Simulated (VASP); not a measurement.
Write the native input for VASP 6.6.1 that does the following.

```
Task                   : single point
Functional             : r2SCAN
Potentials or basis    : VASP PAW PBE potentials, release 64 (Ca_sv)
Cutoff                 : 520 eV
k mesh                 : 14 × 14 × 14
Occupations            : gaussian, width 0.1 eV
Spin                   : no spin polarisation
Dipole correction      : no
Further INCAR settings : ALGO = Normal; EDIFF = 1e-06; NBANDS = 11
```

Ca:

```xyz
1
Lattice="-2.2553 2.2553 2.2553 2.2553 -2.2553 2.2553 2.2553 2.2553 -2.2553" Properties=species:S:1:pos:R:3 pbc="T T T"
Ca    0.0000    0.0000    0.0000
```

This isn't the form of Ca at room conditions, which is fcc.

These files were run (other wordings do the same):

POSCAR

```
Ca
1.0
   -2.2553007007      2.2553007007      2.2553007007
    2.2553007007     -2.2553007007      2.2553007007
    2.2553007007      2.2553007007     -2.2553007007
Ca
1
Direct
    0.0000000000      0.0000000000      0.0000000000
```

INCAR.step1

```
SYSTEM = Ca
PREC = Accurate
ENCUT = 520
ISMEAR = 0
SIGMA = 0.1
LREAL = .FALSE.
LASPH = .TRUE.
NELM = 100
NBANDS = 11
GGA = PE
ALGO = Normal
EDIFF = 1E-4
LWAVE = .TRUE.
LCHARG = .FALSE.
```

INCAR.step2

```
SYSTEM = Ca
PREC = Accurate
ENCUT = 520
EDIFF = 1E-6
ISMEAR = 0
SIGMA = 0.1
LREAL = .FALSE.
LASPH = .TRUE.
NELM = 100
ALGO = Normal
ISIF = 2
LWAVE = .FALSE.
LCHARG = .FALSE.
METAGGA = R2SCAN
LMIXTAU = .TRUE.
NBANDS = 11
ISTART = 1
```

KPOINTS

```
Automatic mesh
0
G
  14 14 14
  0 0 0
```

Potentials or basis: VASP PAW PBE potentials, release 64 (Ca_sv).

Command:

```bash
$ cat potpaw_PBE.64/Ca_sv/POTCAR > POTCAR
$ cp INCAR.step1 INCAR
$ mpirun -np 1 vasp_std > vasp.out
$ cp INCAR.step2 INCAR
$ mpirun -np 1 vasp_std > vasp.out
```

Results of the run:

- Pressure: -0.9 GPa
- Band gap on the k mesh: zero (bands 5 and 6 overlap by 0.44 eV)

Caveat: the PAW data sets were made with another functional, which shifts forces and pressure a little.

Wall time 2.5 min on 1 thread of Intel Xeon 8481C, with other jobs on the host, peak memory 0.2 GiB.
